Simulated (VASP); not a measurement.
Write the native input for VASP 6.6.1 that does the following.

* Task: single point
* Functional: PBE
* Potentials or basis: VASP PAW PBE potentials, release 64 (V_sv, N)
* Cutoff: 520 eV
* k mesh: 16 × 16 × 16
* Occupations: gaussian, width 0.15 eV
* Spin: no spin polarisation
* Dipole correction: no
* Further INCAR settings: ALGO = Normal; EDIFF = 1e-07; NBANDS = 32

The structure of VN2 lies in POSCAR:

```
VN2
1.0
   -2.0995152647      2.0995152647      2.6084531293
    2.0995152647     -2.0995152647      2.6084531293
    2.0995152647      2.0995152647     -2.6084531293
V N
2 4
Direct
    0.2500000000      0.2500000000      0.0000000000
    0.7500000000      0.7500000000      0.0000000000
    0.1135731475      0.6135731475      0.7271462950
    0.6135731475      0.8864268525      0.5000000000
    0.8864268525      0.3864268525      0.2728537050
    0.3864268525      0.1135731475      0.5000000000
```

This cell differs from its parent crystal: strain -0.025 along x and y, +0.050 along z.

One way to write it, as run:

INCAR

```
  ALGO = Normal
  EDIFF = 1E-7
  ENCUT = 520
  GGA = PE
  ISIF = 2
  ISMEAR = 0
  LASPH = T
  LCHARG = F
  LREAL = F
  LWAVE = F
  NBANDS = 32
  NELM = 60
  PREC = Accurate
  SIGMA = 0.15
```

KPOINTS

```
k-points
0
Gamma
  16 16 16
```

Potentials or basis: VASP PAW PBE potentials, release 64 (V_sv, N).

Command:

```bash
$ cat potpaw_PBE.64/V_sv/POTCAR potpaw_PBE.64/N/POTCAR > POTCAR
$ mpirun -np 1 vasp_std > vasp.out
```

Results of the run:

| Quantity | Value |
| --- | --- |
| Pressure | 4.9 GPa |
| Largest force | 0.412 eV/Å |
| Band gap on the k mesh | zero (bands 23 and 24 overlap by 0.49 eV) |

Caveat: the cell differs from its parent crystal (strain -0.025 along x and y, +0.050 along z); the stress differs along the axes, from -17 to 16 GPa; the run has no spin polarisation.

Wall time 9.8 min on 1 thread of AMD EPYC 7R13 Processor (Zen 3), on a shared host, peak memory 0.45 GiB.
